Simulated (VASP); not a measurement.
# AlGa3P4 (Amm2) in VASP: a series of runs, part 2 of 2

VASP 6.6.1. The steps go on from the part before.

### 5 Single point, PBE

This run uses another cell than the first one, of 20.88 Å³/atom.

The input, INCAR:

```
PREC = Accurate
ENCUT = 520
EDIFF = 1E-7
ISMEAR = 0
SIGMA = 0.01
LREAL = False
LASPH = True
NELM = 80
ALGO = Normal
ISIF = 2
LWAVE = False
LCHARG = False
GGA = PE
NBANDS = 41
```

The input, KPOINTS:

```
Automatic mesh
0
Gamma
  6 4 4
```

The input, POSCAR:

```
AlGa3P4
1.0
    3.8973881532      0.0000000000      0.0000000000
    0.0000000000      3.8943577107      5.5022622186
    0.0000000000     -3.8943577107      5.5022622186
Al Ga P
1 3 4
Direct
    0.0000000000      0.0002646483      0.0002646483
    0.5000000000      0.0001489127      0.4998887047
    0.5000000000      0.4998887047      0.0001489127
    0.0000000000      0.4998548039      0.4998548039
    0.5000000000      0.1244269174      0.1244269174
    0.0000000000      0.1246713328      0.6258108441
    0.0000000000      0.6258108441      0.1246713328
    0.5000000000      0.6249338362      0.6249338362
```

Potentials or basis: VASP PAW PBE potentials, release 64 (Al, Ga_d, P).

Command:

```bash
> cat potpaw_PBE.64/Al/POTCAR potpaw_PBE.64/Ga_d/POTCAR potpaw_PBE.64/P/POTCAR > POTCAR
> mpirun -np 1 vasp_std > vasp.out
```

OUTCAR:

```text
PREC = Accurate
   ENCUT = 520
   EDIFF = 1E-7
   ISMEAR = 0
   LREAL = False
   LASPH = True
   NELM = 80
   ISIF = 2
   GGA = PE

 ion  position               nearest neighbor table
   1  0.000  0.000  0.000-   5 2.38   5 2.38   7 2.38   6 2.38
   2  0.500  0.000  0.500-   8 2.39   6 2.39   6 2.39   5 2.39
   3  0.500  0.500  0.000-   8 2.39   7 2.39   7 2.39   5 2.39
   4  0.000  0.500  0.500-   6 2.39   7 2.39   8 2.39   8 2.39
   5  0.500  0.124  0.124-   1 2.38   1 2.38   3 2.39   2 2.39
   6  0.000  0.125  0.626-   1 2.38   4 2.39   2 2.39   2 2.39
   7  0.000  0.626  0.125-   1 2.38   4 2.39   3 2.39   3 2.39
   8  0.500  0.625  0.625-   2 2.39   3 2.39   4 2.39   4 2.39

  LATTYP: Found a base centered orthorhombic cell.
 ALAT       =     7.7887154214
 B/A-ratio  =     1.4128805383
 C/A-ratio  =     0.5003890812

  Lattice vectors:

 A1 = (   0.0000000000,   3.8943577107,  -5.5022622186)
 A2 = (   0.0000000000,   3.8943577107,   5.5022622186)
 A3 = (   3.8973881532,   0.0000000000,   0.0000000000)

Analysis of symmetry for initial positions (statically):
=====================================================================
 Subroutine PRICEL returns:
 Original cell was already a primitive cell.

 Routine SETGRP: Setting up the symmetry group for a
 base centered orthorhombic supercell.

 Subroutine GETGRP returns: Found  4 space group operations
 (whereof  4 operations were pure point group operations)
 out of a pool of  8 trial point group operations.

The static configuration has the point symmetry C_2v.

Analysis of symmetry for dynamics (positions and initial velocities):
=====================================================================
 Subroutine PRICEL returns:
 Original cell was already a primitive cell.

 Routine SETGRP: Setting up the symmetry group for a
 base centered orthorhombic supercell.

 Subroutine GETGRP returns: Found  4 space group operations
 (whereof  4 operations were pure point group operations)
 out of a pool of  8 trial point group operations.

The dynamic configuration has the point symmetry C_2v.

 Subroutine INISYM returns: Found  4 space group operations
 (whereof  4 operations are pure point group operations),
 and found     1 'primitive' translations

----------------------------------------------------------------------------------------

                                     Primitive cell

  volume of cell :     167.0247

  direct lattice vectors                    reciprocal lattice vectors
     3.897388153  0.000000000  0.000000000     0.256582091  0.000000000  0.000000000
     0.000000000  3.894357711  5.502262219     0.000000000  0.128390877  0.090871714
     0.000000000 -3.894357711  5.502262219     0.000000000 -0.128390877  0.090871714

  length of vectors
     3.897388153  6.740987428  6.740987428     0.256582091  0.157295536  0.157295536

  position of ions in fractional coordinates (direct lattice)
     0.000000000  0.000264648  0.000264648
[... 46 lines left out ...]
            Coordinates               Weight
  0.000000  0.000000  0.000000      1.000000
  0.166667  0.000000  0.000000      2.000000
  0.333333  0.000000  0.000000      2.000000
  0.500000  0.000000  0.000000      1.000000
  0.000000  0.250000  0.000000      4.000000
  0.166667  0.250000  0.000000      8.000000
[... 16 lines left out ...]
  0.333333 -0.250000  0.250000      4.000000
  0.500000 -0.250000  0.250000      2.000000
 [... further k-points ...]
   k-points           NKPTS =     28   k-points in BZ     NKDIM =     28   number of bands    NBANDS=     41
   number of dos      NEDOS =    301   number of ions     NIONS =      8
   total plane-waves  NPLWV =  75000
   dimension x,y,z NGX =    30 NGY =   50 NGZ =   50
   dimension x,y,z NGXF=    60 NGYF=  100 NGZF=  100
   ions per type =               1   3   4
   NGX,Y,Z   is equivalent  to a cutoff of  12.80, 12.33, 12.33 a.u.
   NGXF,Y,Z  is equivalent  to a cutoff of  25.59, 24.66, 24.66 a.u.
 SYSTEM =  unknown system
   PREC   = accura    normal or accurate (medium, high low for compatibility)
   ISTART =      0    job   : 0-new  1-cont  2-samecut
   ICHARG =      2    charge: 1-file 2-atom 10-const
   ISPIN  =      1    spin polarized calculation?
   LNONCOLLINEAR =      F non collinear calculations
   LSORBIT =      F    spin-orbit coupling
   LASPH  =      T    aspherical Exc in radial PAW
   ENCUT  =  520.0 eV  38.22 Ry    6.18 a.u.   7.25 12.53 12.53*2*pi/ulx,y,z
   NELM   =     80;   NELMIN=  2; NELMDL= -5     # of ELM steps
   EDIFF  = 0.1E-06   stopping-criterion for ELM
   LREAL  =      F    real-space projection
   EDIFFG = 0.1E-05   stopping-criterion for IOM
   NSW    =      0    number of steps for IOM
   IBRION =     -1    ionic relax: 0-MD 1-quasi-New 2-CG
   NFREE  =      0    steps in history (QN), initial steepest desc. (CG)
   ISIF   =      2    stress and relaxation
   ISYM   =      2    0-nonsym 1-usesym 2-fastsym
   POTIM  = 0.5000    time-step for ionic-motion
   TEBEG  =    0.0;   TEEND  =   0.0 temperature during run
   PSTRESS=    0.0 pullay stress
   NELECT =      62.0000    total number of electrons
   NUPDOWN=      -1.0000    fix difference up-down
   EMIN   =  10.00;   EMAX   =-10.00  energy-range for DOS
   EFERMI =   0.00;   METHOD = LEGACY
   ISMEAR =     0;   SIGMA  =   0.01  broadening in eV -4-tet -1-fermi 0-gaus
   EFERMI_NEDOS =   21; number of points for ismear=-14 and -15
   IALGO  =     38    algorithm
   IMIX   =      4    mixing-type and parameters
     AMIX     =   0.40;   BMIX     =  1.00
     AMIX_MAG =   1.60;   BMIX_MAG =  1.00
  volume/ion in A,a.u.               =      20.88       140.89
  Fermi-wavevector in a.u.,A,eV,Ry     =   1.176554  2.223364 18.834258  1.384279
  Thomas-Fermi vector in A             =   2.312916
   LORBIT       =      0    0 simple, 1 ext, 2 COOP (PROOUT), +10 PAW based schemes
   GGA     = PE    functional components
   LHFCALC =     F    Hartree Fock is set to
   AEXX    =    0.0000 exact exchange contribution
   IVDW    =     0    specifies the selected vdW correction
   LEPSILON=     F    determine dielectric tensor
   LRPA    =     F    only Hartree local field effects (RPA)
 non-spin polarized calculation
 Gauss-broadening in eV      SIGMA  =   0.01
  energy-cutoff  :      520.00
  volume of cell :      167.02
 maximum number of plane-waves:      4545
 NGX is ok and might be reduce to    30
   NGX = 15   NGY = 25   NGZ = 25

 number of electron      62.0000003 magnetization

 Free energy of the ion-electron system (eV)
  ---------------------------------------------------
  ext. energy  EPLUGINS =         0.00000000
  ---------------------------------------------------
  free energy    TOTEN  =       -37.73319404 eV

  energy without entropy =      -37.73319404  energy(sigma->0) =      -37.73319404

 E-fermi :   4.3852     XC(G=0):  -9.5464

 val. band max:        4.3423275450   @ k =   0.0000   0.0000   0.0000
 cond. band min:       5.8970392655   @ k =   0.5000   0.5000   0.5000
 fundamental gap:      1.5547117205
 Fermi energy:         4.3852270612

 k-point     1 :       0.0000    0.0000    0.0000
  band No.  band energies     occupation
      1     -10.1477      2.00000
      2     -10.1065      2.00000
      3     -10.0996      2.00000
      4     -10.0516      2.00000
      5     -10.0479      2.00000
      6     -10.0449      2.00000
[... 1045 lines left out ...]
     40      10.7948      0.00000
     41      10.8365      0.00000

 [... further k-points ...]

------------------------ aborting loop because EDIFF is reached ----------------------------------------

  FORCE on cell =-STRESS in cart. coord.  units (eV):
  Direction    XX          YY          ZZ          XY          YZ          ZX
  --------------------------------------------------------------------------------------
  -------------------------------------------------------------------------------------
  Total       -0.0578382     -0.0327348     -0.0384259      0.0000000      0.0000000      0.0000000
  in kB       -0.5548104     -0.3140072     -0.3685983      0.0000000      0.0000000      0.0000000
  external PRESSURE =      -0.4124720 kB  Pullay stress =       0.0000000 kB

 VOLUME and BASIS-vectors are now :
 -----------------------------------------------------------------------------
  energy-cutoff  :      520.00
  volume of cell :      167.02
      direct lattice vectors                 reciprocal lattice vectors
     3.897388153  0.000000000  0.000000000     0.256582091  0.000000000  0.000000000
     0.000000000  3.894357711  5.502262219     0.000000000  0.128390877  0.090871714
     0.000000000 -3.894357711  5.502262219     0.000000000 -0.128390877  0.090871714

 POSITION                                       TOTAL-FORCE (eV/Angst)
 -----------------------------------------------------------------------------------
      0.00000      0.00000      0.00291         0.000000      0.000000      0.000416
      1.94869     -1.94617      2.75134         0.000000      0.001630     -0.000065
      1.94869      1.94617      2.75134         0.000000     -0.001630     -0.000065
      0.00000      0.00000      5.50066         0.000000      0.000000     -0.001329
      1.94869      0.00000      1.36926         0.000000      0.000000     -0.004506
      0.00000     -1.95162      4.12935         0.000000     -0.003839      0.003016
      0.00000      1.95162      4.12935         0.000000      0.003839      0.003016
      1.94869      0.00000      6.87710         0.000000      0.000000     -0.000483
 -----------------------------------------------------------------------------------
    total drift:                                0.000000     -0.000001     -0.000236

  FREE ENERGIE OF THE ION-ELECTRON SYSTEM (eV)
  ---------------------------------------------------
  free  energy   TOTEN  =       -37.7331940374 eV

  energy  without entropy=      -37.7331940374  energy(sigma->0) =      -37.73319404
```

Wall time 5 min (1 thread of Intel Xeon 8259CL, shared host); peak memory 0.36 GiB.

What came out:

| Property | Result |
| --- | --- |
| Free energy | -37.7332 eV |
| Pressure | 0.0 GPa |
| Largest force | 0.005 eV/Å |
| Band gap on the k mesh | 1.55 eV (least direct gap 1.62 eV) |

Forces on the atoms (eV/Å):
```
Al   0.000  0.000  0.000
Ga   0.000  0.002  0.000
Ga   0.000 -0.002  0.000
Ga   0.000  0.000 -0.001
P    0.000  0.000 -0.005
P    0.000 -0.004  0.003
P    0.000  0.004  0.003
P    0.000  0.000  0.000
```

Levels at points of the mesh, in eV from the valence-band top:
| k point | band 29 | band 30 | band 31 | band 32 | band 33 | band 34 |
| --- | --- | --- | --- | --- | --- | --- |
| (0.00, 0.00, 0.00) | -0.01 | 0.00 | 0.00 | 1.62 | 1.65 | 1.73 |
| (0.50, 0.00, 0.00) | -3.11 | -1.09 | -1.06 | 3.22 | 3.25 | 4.58 |
| (0.00, 0.50, 0.00) | -0.66 | -0.52 | -0.51 | 2.17 | 2.28 | 2.55 |
| (0.50, 0.50, 0.00) | -1.84 | -1.81 | -1.80 | 2.28 | 2.56 | 2.58 |
| (0.00, 0.50, 0.50) | -1.46 | -1.08 | -1.06 | 2.24 | 2.42 | 3.21 |
| (0.50, 0.50, 0.50) | -1.01 | -0.97 | -0.96 | 1.55 | 1.70 | 1.74 |

### 6 Single point, PBE (21.50 Å³/atom)

This run uses another cell than the first one, of 21.50 Å³/atom.

The input, INCAR:

```
PREC = Accurate
ENCUT = 520
EDIFF = 1E-7
ISMEAR = 0
SIGMA = 0.01
LREAL = F
LASPH = T
NELM = 100
ALGO = Normal
ISIF = 2
LWAVE = F
LCHARG = T
GGA = PE
LELF = T
LVHAR = T
NBANDS = 41
```

The input, KPOINTS:

```
regular mesh
0
Gamma
  6 4 4
```

Edit POSCAR of step 5 so:

```diff
@@ -2,5 +2,5 @@
 1.0
-    3.8973881532      0.0000000000      0.0000000000
-    0.0000000000      3.8943577107      5.5022622186
-    0.0000000000     -3.8943577107      5.5022622186
+    3.9359786645      0.0000000000      0.0000000000
+    0.0000000000      3.9329182156      5.5567436056
+    0.0000000000     -3.9329182156      5.5567436056
 Al Ga P
```

Potentials or basis: VASP PAW PBE potentials, release 64 (Al, Ga_d, P).

Command:

```bash
> cat potpaw_PBE.64/Al/POTCAR potpaw_PBE.64/Ga_d/POTCAR potpaw_PBE.64/P/POTCAR > POTCAR
> mpirun -np 1 vasp_std > vasp.out
```

OUTCAR:

```text
PREC = Accurate
   ENCUT = 520
   EDIFF = 1E-7
   ISMEAR = 0
   LREAL = F
   LASPH = T
   NELM = 100
   ISIF = 2
   GGA = PE

 ion  position               nearest neighbor table
   1  0.000  0.000  0.000-   5 2.40   5 2.40   7 2.40   6 2.40
   2  0.500  0.000  0.500-   8 2.41   6 2.41   6 2.41   5 2.41
   3  0.500  0.500  0.000-   8 2.41   7 2.41   7 2.41   5 2.41
   4  0.000  0.500  0.500-   6 2.41   7 2.41   8 2.41   8 2.41
   5  0.500  0.124  0.124-   1 2.40   1 2.40   3 2.41   2 2.41
   6  0.000  0.125  0.626-   1 2.40   4 2.41   2 2.41   2 2.41
   7  0.000  0.626  0.125-   1 2.40   4 2.41   3 2.41   3 2.41
[... 1271 lines left out ...]
  Total       -2.3742901     -2.3481003     -2.3499719      0.0000000      0.0000000      0.0000000
  in kB      -22.1119147    -21.8680078    -21.8854383      0.0000000      0.0000000      0.0000000
  external PRESSURE =     -21.9551203 kB  Pullay stress =       0.0000000 kB

 VOLUME and BASIS-vectors are now :
 -----------------------------------------------------------------------------
  energy-cutoff  :      520.00
  volume of cell :      172.04
      direct lattice vectors                 reciprocal lattice vectors
     3.935978664  0.000000000  0.000000000     0.254066418  0.000000000  0.000000000
     0.000000000  3.932918216  5.556743606     0.000000000  0.127132061  0.089980758
     0.000000000 -3.932918216  5.556743606     0.000000000 -0.127132061  0.089980758

 POSITION                                       TOTAL-FORCE (eV/Angst)
 -----------------------------------------------------------------------------------
      0.00000      0.00000      0.00294         0.000000     -0.000000      0.000387
      1.96799     -1.96544      2.77858         0.000000      0.002690     -0.000435
      1.96799      1.96544      2.77858         0.000000     -0.002690     -0.000435
      0.00000      0.00000      5.55513         0.000000     -0.000000     -0.002747
      1.96799      0.00000      1.38282         0.000000     -0.000000     -0.018037
      0.00000     -1.97094      4.17024         0.000000     -0.013158      0.010674
      0.00000      1.97094      4.17024         0.000000      0.013158      0.010674
      1.96799      0.00000      6.94519         0.000000     -0.000000     -0.000080
 -----------------------------------------------------------------------------------
    total drift:                                0.000000      0.000000      0.000308

  FREE ENERGIE OF THE ION-ELECTRON SYSTEM (eV)
  ---------------------------------------------------
  free  energy   TOTEN  =       -37.6978978239 eV

  energy  without entropy=      -37.6978978239  energy(sigma->0) =      -37.69789782
```

stdout:

```text
POSCAR found type information on POSCAR AlGaP
 POSCAR found :  3 types and       8 ions
 scaLAPACK will be used
 LDA part: xc-table for (Slater+PW92), standard interpolation
 POSCAR, INCAR and KPOINTS ok, starting setup
 FFT: planning ... GRIDC
 FFT: planning ... GRID_SOFT
 FFT: planning ... GRID
 WAVECAR not read
 entering main loop
```

It took 5.8 min on 1 thread of Intel Xeon 8259CL, shared host; peak memory 0.36 GiB.

What came out:

```yaml
Free_energy: -37.6979 eV
Pressure: -2.2 GPa
Largest_force: 0.018 eV/Å
Band_gap_on_the_k_mesh: 1.48 eV
```

Forces on the atoms (eV/Å):
```
Al   0.000  0.000  0.000
Ga   0.000  0.003  0.000
Ga   0.000 -0.003  0.000
Ga   0.000  0.000 -0.003
P    0.000  0.000 -0.018
P    0.000 -0.013  0.011
P    0.000  0.013  0.011
P    0.000  0.000  0.000
```

Levels at points of the mesh, in eV from the valence-band top:
```csv
k point,band 29,band 30,band 31,band 32,band 33,band 34
"(0.00, 0.00, 0.00)",-0.01,0.00,0.00,1.48,1.53,1.74
"(0.50, 0.00, 0.00)",-3.00,-1.05,-1.02,3.15,3.20,4.57
"(0.00, 0.50, 0.00)",-0.63,-0.50,-0.49,2.05,2.21,2.54
"(0.50, 0.50, 0.00)",-1.77,-1.75,-1.74,2.29,2.55,2.58
"(0.00, 0.50, 0.50)",-1.41,-1.05,-1.02,2.26,2.44,3.14
"(0.50, 0.50, 0.50)",-0.97,-0.93,-0.93,1.50,1.73,1.75
```

A k mesh can miss the band edges.

### 7 Summary

```tsv
cell	gap on the mesh (eV)	pressure (GPa)	largest force (eV/Å)
a = 3.818, b = 6.603, c = 6.603 Å, angles 70.6, 90.0, 90.0°, 8 atoms	1.52	5.5	0.02
a = 3.858, b = 6.673, c = 6.673 Å, angles 70.6, 90.0, 90.0°, 8 atoms	1.56	2.5	0.01
a = 3.862, b = 6.683, c = 6.683 Å, angles 70.6, 90.0, 90.0°, 8 atoms	1.57	2.1	0.07
a = 3.897, b = 6.741, c = 6.741 Å, angles 70.6, 90.0, 90.0°, 8 atoms	1.55	0.0	-
a = 3.936, b = 6.808, c = 6.808 Å, angles 70.6, 90.0, 90.0°, 8 atoms	1.48	-2.2	0.02
```

Alike in all rows: task single point; level PBE; potentials or basis VASP PAW PBE potentials, release 64 (Al, Ga_d, P); no spin polarisation; k mesh 6 × 4 × 4; cutoff (eV) 520; smearing gaussian 0.01 eV.

Caveats: the cell stands under pressure (at least some runs).

Absolute energies hang on the potentials; compare differences alone.
